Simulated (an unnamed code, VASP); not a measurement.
## One calculation of H, two programs

```xyz
1
Lattice="15.0000 0.0000 0.0000 0.0000 15.5000 0.0000 0.0000 0.0000 16.0000" Properties=species:S:1:pos:R:3 pbc="T T T"
H     7.5000    7.7500    8.0000
```

Alike in both runs: task single point; functional PBE; dispersion D3(BJ); k mesh 1 × 1 × 1; occupations gaussian, width 0.005 eV; collinear spin.

|  | VASP | unnamed code |
| --- | --- | --- |
| version | VASP 6.6.1 | unnamed code |
| potentials or method | VASP PAW PBE potentials, release 64 (H) | scalar-relativistic, plane waves, PAW |
| plane-wave cutoff (eV) | 520 | 420 |
| valence electrons in the cell | 1 | 1 |

```csv
,VASP,unnamed code,unnamed code less VASP
gap on the k mesh at the Fermi level (eV),7.48,7.48,-0.006
net moment per atom (μB),1.00,1.00,0.000
size of the moment on the site where the two differ most (μB),0.38,1.00,+0.620
```

Site moments also hang on the region over which each program counts them. The unnamed code's warnings: nearly empty spin channel levels not settled, published levels not confirmed, stability check not made.

How long it took:

|  | VASP | unnamed code |
| --- | --- | --- |
| wall time | not given | 28 s |
| run on | 1 core | 1 thread |
| processor | Intel Xeon Platinum 8259CL (Skylake/Cascade Lake) | Intel Xeon 6975P-C (Granite Rapids) |
| launch command | `mpirun -np 1 vasp_gam > vasp.out` | `dft run input.yaml --threads 1 --pin off --max-ram 2560MiB --backend cpu --events-out ev --progress --plain --runs-dir out` |

Each time is that of a single run on a host shared with other jobs, which can slow it. A time includes anything else that the run computed. The unnamed code was a development build. These times show the scale of the cost.
